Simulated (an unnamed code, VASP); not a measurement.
**NbP in VASP and in the unnamed code**

The input POSCAR:

```
NbP
1.0
   -1.6691837426      1.6691837426      5.7320230931
    1.6691837426     -1.6691837426      5.7320230931
    1.6691837426      1.6691837426     -5.7320230931
Nb P
2 2
Direct
    0.7498223615      0.7498223615      0.0000000000
    0.4998223615      0.9998223615      0.5000000000
    0.3328062135      0.3328062135      0.0000000000
    0.0828062135      0.5828062135      0.5000000000
```

The input INCAR.step1:

```
SYSTEM = NbP
PREC = Accurate
ENCUT = 520
ISMEAR = -1
SIGMA = 0.02
LREAL = .False.
LASPH = .True.
NELM = 100
NBANDS = 26
GGA = PE
ALGO = Normal
EDIFF = 1E-4
LWAVE = .True.
LCHARG = .False.
```

File INCAR.step2:

```
SYSTEM = NbP
PREC = Accurate
ENCUT = 520
EDIFF = 1E-6
ISMEAR = -1
SIGMA = 0.02
LREAL = .False.
LASPH = .True.
NELM = 100
ALGO = Normal
ISIF = 2
LWAVE = .False.
LCHARG = .False.
METAGGA = R2SCAN
LMIXTAU = .True.
NBANDS = 26
ISTART = 1
```

File KPOINTS:

```
Automatic mesh
0
Gamma
  8 8 8
  0 0 0
```

Input for the unnamed code:

```yaml
crystal:
  lattice:
    - [-1.6691837426, 1.6691837426, 5.7320230931]
    - [1.6691837426, -1.6691837426, 5.7320230931]
    - [1.6691837426, 1.6691837426, -5.7320230931]
  atoms:
    - { symbol: Nb, position: [0.7498223615, 0.7498223615, 0.0] }
    - { symbol: Nb, position: [0.4998223615, 0.9998223615, 0.5] }
    - { symbol: P, position: [0.3328062135, 0.3328062135, 0.0] }
    - { symbol: P, position: [0.0828062135, 0.5828062135, 0.5] }
kpoints:
  mp_grid: { grid: [8, 8, 8] }
hamiltonian:
  xc: r2scan
scf:
  occupations: { method: fermi_dirac, width: 0.02 }
  n_extra_bands: 5
output:
  forces: true
  stress: true
  eigenvalues: true
```

Alike in both runs: task single point; functional r2SCAN; k mesh 8 × 8 × 8; occupations fermi-dirac, width 0.02 eV; no spin polarisation.

|  | VASP | unnamed code |
| --- | --- | --- |
| version | VASP 6.6.1 | unnamed code |
| potentials or method | VASP PAW PBE potentials, release 64 (Nb_sv, P) | plane waves, PAW |
| plane-wave cutoff (eV) | 520 | 500 |
| valence electrons in the cell | 36 | 36 |

```tsv
	VASP	unnamed code	unnamed code less VASP
pressure (GPa)	-0.4	0.0	+0.41
traceless stress, the component that is largest in VASP (GPa)	0.12	0.08	-0.041
rms of the force components (eV/Å)	0.004	0.005	+0.0007
```

VASP's potentials were made for PBE, not for r2SCAN. Atom by atom the forces differ by 0.001 eV/Å (rms over components).

How long it took:

|  | VASP | unnamed code |
| --- | --- | --- |
| wall time | not given | 4.6 s |
| run on | 1 core | 2 threads |
| processor | Intel Xeon 6975P-C (Granite Rapids) | Intel Xeon 6975P-C (Granite Rapids) |
| launch command | `mpirun -np 1 vasp_std > vasp.out` | `dft run input.yaml --threads 2 --pin off --max-ram 3686MiB --backend cpu --events-out ev --progress --plain --runs-dir out` |

Each run was timed once on a host shared with other jobs, which can slow it. A time includes anything else that the run computed. The unnamed code was a development build. These times show the scale of the cost.
